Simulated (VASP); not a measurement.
**Ir: single point with LDA**

Ir:

```
Ir
1.0
     2.51590    0.00000    0.00000
    -1.25795    2.17883    0.00000
     0.00000    0.00000    4.31310
Ir
2
Cartesian
  1.2580 0.7263 3.2348
  0.0000 1.4526 1.0783
```

This isn't the form of Ir at room conditions, which is fcc.

| Quantity | Value |
| --- | --- |
| Program | VASP 6.6.1 |
| Task | single point |
| Functional | LDA |
| Potentials or basis | VASP PAW LDA potentials, release 64 (Ir) |
| Cutoff | 520 eV |
| k mesh | 18 × 18 × 10 |
| Occupations | gaussian, width 0.15 eV |
| Spin | no spin polarisation |

* Pressure: 104.3 GPa
* Band gap on the k mesh: zero (bands 9 and 10 overlap by 4.96 eV)

Stress tensor (GPa, compression positive):
```
118.60   0.00   0.00
  0.00 118.60   0.00
  0.00   0.00  75.73
```

Levels at points of the mesh, in eV from the Fermi level:
```csv
k point,band 7,band 8,band 9,band 10,band 11,band 12
"(0.00, 0.00, 0.00)",-4.28,-2.45,-2.45,-1.74,0.52,0.52
"(0.50, 0.00, 0.00)",-3.95,1.16,1.62,2.05,4.04,5.78
"(0.00, 0.00, 0.50)",-5.02,-5.02,-0.44,-0.44,-0.44,-0.44
"(0.50, 0.00, 0.50)",-1.21,-1.21,1.86,1.86,2.56,2.56
```

It took 88 s on 1 thread of Intel Xeon 8481C, on a shared host, peak memory 0.19 GiB.

Caveat: the stress differs along the axes, from 76 to 119 GPa; spin-orbit coupling is left out, which moves the levels of the heavy elements.
